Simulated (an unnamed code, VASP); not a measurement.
## GaP in VASP and in the unnamed code

```
CELL_PARAMETERS angstrom
1.75155 -6.23277 0.00000
1.75155 6.23277 0.00000
0.00000 0.00000 3.46166
ATOMIC_POSITIONS crystal
Ga 0.82987 0.17013 0.75000
Ga 0.17013 0.82987 0.25000
P 0.62754 0.37246 0.75000
P 0.37246 0.62754 0.25000
```

Alike in both runs: functional r2SCAN; k mesh 6 × 6 × 4; occupations gaussian, width 0.1 eV; no spin polarisation.

The unnamed code relaxed the structure, and its values are those at the end. VASP's run is a single point on that final structure, the one shown.

```csv
,VASP,unnamed code
version,VASP 6.6.1,unnamed code
potentials or method,"VASP PAW PBE potentials, release 64 (Ga_d, P)","scalar-relativistic, plane waves, PAW"
plane-wave cutoff (eV),520,500
valence electrons in the cell,36,36
```

|  | VASP | unnamed code | unnamed code less VASP |
| --- | --- | --- | --- |
| gap on the k mesh at the Fermi level (eV) | none | none | - |
| pressure (GPa) | -0.2 | -0.1 | +0.10 |
| rms of the force components (eV/Å) | 0.009 | 0.003 | -0.0061 |

VASP's potentials were made for PBE, not for r2SCAN. A gap of «none» marks a metal or a gap that the smearing closes.

The k mesh is coarse, so the values compare programs but aren't converged.

Time and hardware:

|  | VASP | unnamed code |
| --- | --- | --- |
| wall time | not given | 233 s |
| run on | 1 core | 1 thread |
| processor | AMD EPYC 7R43 (Zen 3) | Arm Neoverse V2 |
| launch command | `mpirun -np 1 vasp_std > vasp.out` | `dft run input.yaml --threads 1 --pin off --max-ram 3072MiB --backend cpu --events-out ev --progress --plain --runs-dir out` |

Each time is that of a single run on a shared host, so it is rough. The unnamed code's time covers its whole relaxation, of 15 steps. The unnamed code was a development build.
